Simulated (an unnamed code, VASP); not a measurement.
One calculation of Eu, two programs

Contents of INCAR:

```
SYSTEM = Eu
PREC = Accurate
ENCUT = 600
EDIFF = 1E-7
ISMEAR = -1
SIGMA = 0.05
LREAL = .False.
LASPH = .True.
NELM = 150
ALGO = Normal
ISIF = 3
LWAVE = .False.
LCHARG = .False.
ISPIN = 2
MAGMOM = 7
LORBIT = 11
LMAXMIX = 6
GGA = PS
IBRION = 2
NSW = 80
EDIFFG = -0.01
```

Contents of KPOINTS:

```
regular mesh
0
Gamma
  10 10 10
  0 0 0
```

POSCAR

```
Eu
1.0
   -2.2755000000      2.2755000000      2.2755000000
    2.2755000000     -2.2755000000      2.2755000000
    2.2755000000      2.2755000000     -2.2755000000
Eu
1
Direct
    0.0000000000      0.0000000000      0.0000000000
```

Input for the unnamed code:

```yaml
crystal:
  lattice:
    - [-2.2755, 2.2755, 2.2755]
    - [2.2755, -2.2755, 2.2755]
    - [2.2755, 2.2755, -2.2755]
  atoms:
    - { symbol: Eu, position: [0.0, 0.0, 0.0], spin: 7.0 }
hamiltonian:
  xc: pbesol
  pseudopotentials:
    kind: paw
    paw:
      Eu: "pseudopotentials/Eu.paw"
basis:
  ecutwfc: 420
  fft_grid_basis: typed
kpoints:
  mp_grid: { grid: [10, 10, 10], shift: [0, 0, 0] }
magnetization:
  spin_polarized: true
scf:
  occupations: { method: fermi_dirac, width: 0.05 }
relax:
  max_steps: 60
  f_tol: 0.01
  cell: {}
```

Alike in both runs: task relaxation of cell and atoms; functional PBEsol; k mesh 10 × 10 × 10; occupations fermi-dirac, width 0.05 eV; collinear spin.

|  | VASP | unnamed code |
| --- | --- | --- |
| version | VASP 6.6.1 | unnamed code |
| potentials or method | VASP PAW PBE potentials, release 64 (Eu), cutoff 600 eV | plane waves (420 eV) with PAW, scalar-relativistic |
| valence electrons in the cell | 17 | 17 |

|  | VASP | unnamed code | unnamed code less VASP |
| --- | --- | --- | --- |
| net moment per atom (μB) | 7.24 | 7.25 | +0.012 |
| size of the moment on the site where the two differ most (μB) | 6.66 | 6.99 | +0.326 |
| relaxed volume (Å³/atom) | 37.39 | 38.03 | +0.643 |
| relaxed cell length with the largest relative difference (Å) | 3.649 | 3.669 | +0.0208 |

VASP's potentials were made for PBE, not for PBEsol, and the unnamed code warns of the same on its side. Site moments also hang on the region over which each program counts them.

Spin-orbit coupling is off throughout. Noted on VASP's run: the volume moved by over 15 %.
